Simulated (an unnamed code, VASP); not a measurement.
KP2: VASP beside the unnamed code

File INCAR:

```
SYSTEM = KP2
ALGO     = Normal         ! electronic algorithm
EDIFF    = 1E-6           ! SCF threshold, eV
EDIFFG   = -0.04          ! ionic threshold
ENCUT    = 600            ! plane-wave cutoff, eV
GGA      = PE             ! functional
IBRION   = 2              ! ionic algorithm
ISIF     = 3              ! what is computed and relaxed
ISMEAR   = 0              ! smearing method
IVDW     = 12             ! dispersion correction
LASPH    = .TRUE.         ! aspherical terms in the spheres
LCHARG   = .FALSE.        ! write CHGCAR
LREAL    = .FALSE.        ! projectors in reciprocal space
LWAVE    = .FALSE.        ! write WAVECAR
NELM     = 100            ! most SCF steps
NSW      = 90             ! ionic steps
PREC     = Accurate       ! precision mode
SIGMA    = 0.1            ! smearing width, eV
```

KPOINTS

```
k-points
0
G
  6 6 4
  0 0 0
```

POSCAR

```
KP2
1.0
    4.5825000000      0.0000000000      0.0000000000
   -2.2912500000      3.9685614100      0.0000000000
    0.0000000000      0.0000000000      6.0111077100
K P
1 2
Direct
    0.0000000000      0.0000000000      0.0000000000
    0.3333333300      0.6666666700      0.6859946700
    0.6666666700      0.3333333300      0.3140053300
```

Input for the unnamed code:

```yaml
crystal:
  lattice:
    - [4.5825, 0.0, 0.0]
    - [-2.29125, 3.96856141, 0.0]
    - [0.0, 0.0, 6.01110771]
  atoms:
    - { symbol: K, position: [0.0, 0.0, 0.0] }
    - { symbol: P, position: [0.33333333, 0.66666667, 0.68599467] }
    - { symbol: P, position: [0.66666667, 0.33333333, 0.31400533] }
basis:
  ecutwfc: 420
kpoints:
  mp_grid: { grid: [6, 6, 4] }
hamiltonian:
  xc: pbe
  dispersion: d3bj
scf:
  occupations: { method: gaussian, width: 0.1 }
  lower_state_search: "off"
output:
  forces: true
  stress: true
  eigenvalues: true
relax:
  adjacent_minimum: "off"
  f_tol: 0.04
  max_steps: 70
  cell: { stress_tol: 0.4 }
```

Alike in both runs: task relaxation of cell and atoms; functional PBE; dispersion D3(BJ); k mesh 6 × 6 × 4; occupations gaussian, width 0.1 eV; no spin polarisation.

|  | VASP | unnamed code |
| --- | --- | --- |
| version | VASP 6.6.1 | unnamed code |
| potentials or method | VASP PAW PBE potentials, release 64 (K_sv, P), cutoff 600 eV | scalar-relativistic, plane waves, PAW |
| valence electrons in the cell | 19 | 19 |

```tsv
	VASP	unnamed code	unnamed code less VASP
gap on the k mesh at the Fermi level, each at its own relaxed structure (eV)	none	none	-
relaxed volume (Å³/atom)	23.34	23.27	-0.070
relaxed length of the cell vector where the two differ most in proportion (Å)	5.601	5.564	-0.0364
```

A gap of «none» marks a metal or a gap that the smearing closes.

Noted on VASP's run: the volume moved by over 15 %.

Cost of the runs:

|  | VASP | unnamed code |
| --- | --- | --- |
| wall time | not given | 31 s |
| run on | 1 core | 1 thread |
| processor | Intel Xeon Platinum 8259CL (Skylake/Cascade Lake) | Arm Neoverse V1 |
| launch command | `mpirun -np 1 vasp_std > vasp.out` | `dft run input.yaml --threads 1 --pin off --max-ram 2048MiB --backend cpu --events-out ev --progress --plain --runs-dir out` |

Each time is that of a single run on a shared host, so it is rough. The unnamed code's time covers its whole relaxation, of 11 steps. The unnamed code was a development build.
